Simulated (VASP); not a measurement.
Here is a VASP 6.6.1 calculation.

The input INCAR:

```
ALGO = Normal ; EDIFF = 1E-7
EDIFFG = -0.002 ; ENCUT = 450
GGA = PS ; GGA_COMPAT = False
IBRION = 2 ; ISIF = 2
ISMEAR = 0 ; LASPH = True
LCHARG = False ; LREAL = False
LWAVE = False ; NELM = 120
NELMIN = 4 ; NSW = 60
PREC = Accurate ; SIGMA = 0.02
```

File KPOINTS:

```
k-points
0
Gamma
  9 9 4
```

File POSCAR:

```
CdSe
1.0
    4.2825485634      0.0000000000      0.0000000000
   -2.1412742817      3.7087958489      0.0000000000
    0.0000000000      0.0000000000      7.1265075208
Cd Se
2 2
Direct
    0.3333333333      0.6666666667      0.0020893376
    0.6666666667      0.3333333333      0.5020893376
    0.3333333333      0.6666666667      0.3739106624
    0.6666666667      0.3333333333      0.8739106624
```

Potentials or basis: VASP PAW PBE potentials, release 64 (Cd, Se).

Run with:

```console
$ cat potpaw_PBE.64/Cd/POTCAR potpaw_PBE.64/Se/POTCAR > POTCAR
$ mpirun -np 1 vasp_std > vasp.out
```

Question: Predict the energy gained by relaxing.

Answer: 0.0 meV/atom.

Question: Estimate the band gap on the k mesh.

Answer: 0.49 eV.

Stress tensor (GPa, compression positive):
```
 0.18  0.00  0.00
 0.00  0.18  0.00
 0.00  0.00 -0.68
```

Caveat: the cell differs from its parent crystal (strained cell); semilocal functionals underestimate gaps, and a narrow one can read as zero; the PAW data sets were made with another functional, which shifts forces and pressure a little.

The PBEsol relaxation behind this (4 atoms in its input) needed 4.1 min (wall time) on one MPI rank of Intel Xeon 8259CL. The host was shared with other jobs, which can slow a run.
